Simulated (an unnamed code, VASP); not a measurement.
Two plane-wave programs on Ca

Contents of POSCAR:

```
Ca
1.0
   -2.2400000000      2.2400000000      2.2400000000
    2.2400000000     -2.2400000000      2.2400000000
    2.2400000000      2.2400000000     -2.2400000000
Ca
1
Direct
    0.0000000000      0.0000000000      0.0000000000
```

INCAR.step1

```
PREC = Accurate ; ENCUT = 520
ISMEAR = 0 ; SIGMA = 0.15
LREAL = F ; LASPH = T
NELM = 100 ; NBANDS = 11
GGA = PE ; ALGO = Normal
EDIFF = 1E-4 ; LWAVE = T
LCHARG = F
```

Contents of INCAR.step2:

```
PREC = Accurate ; ENCUT = 520
EDIFF = 1E-6 ; ISMEAR = 0
SIGMA = 0.15 ; LREAL = F
LASPH = T ; NELM = 100
ALGO = Normal ; ISIF = 2
LWAVE = F ; LCHARG = F
METAGGA = R2SCAN ; LMIXTAU = T
NBANDS = 11 ; ISTART = 1
```

The input KPOINTS:

```
Automatic mesh
0
Gamma
  16 16 16
```

Input for the unnamed code:

```yaml
crystal:
  lattice:
    - [-2.24, 2.24, 2.24]
    - [2.24, -2.24, 2.24]
    - [2.24, 2.24, -2.24]
  atoms:
    - { symbol: Ca, position: [0.0, 0.0, 0.0] }
basis:
  ecutwfc: 500
kpoints:
  mp_grid: { grid: [16, 16, 16] }
hamiltonian:
  xc: r2scan
scf:
  occupations: { method: gaussian, width: 0.15 }
output:
  forces: true
  stress: true
  eigenvalues: true
  write_density: true
  write_potential: true
  elf: true
  volumetric_format: npy
```

Alike in both runs: task single point; functional r2SCAN; k mesh 16 × 16 × 16; occupations gaussian, width 0.15 eV; no spin polarisation.

|  | VASP | unnamed code |
| --- | --- | --- |
| version | VASP 6.6.1 | unnamed code |
| potentials or method | VASP PAW PBE potentials, release 64 (Ca_sv) | scalar-relativistic, plane waves, PAW |
| plane-wave cutoff (eV) | 520 | 500 |
| valence electrons in the cell | 10 | 10 |

|  | VASP | unnamed code | unnamed code less VASP |
| --- | --- | --- | --- |
| gap on the k mesh at the Fermi level (eV) | none | none | - |
| pressure (GPa) | -0.6 | -0.6 | -0.04 |

VASP's potentials were made for PBE, not for r2SCAN. A gap of «none» marks a metal or a gap that the smearing closes.

How long it took:

|  | unnamed code | VASP |
| --- | --- | --- |
| wall time | 10 s | not given |
| run on | 1 thread | 1 core |
| processor | Arm Neoverse V1 | Intel Xeon Platinum 8259CL (Skylake/Cascade Lake) |
| launch command | `dft run input.yaml --threads 1 --pin off --max-ram 2560MiB --backend cpu --events-out ev --progress --plain --runs-dir out` | `mpirun -np 1 vasp_std > vasp.out` |

Each run was timed once on a host shared with other jobs, which can slow it. A run may also have computed things that aren't shown. The unnamed code was a development build. These times show the scale of the cost.
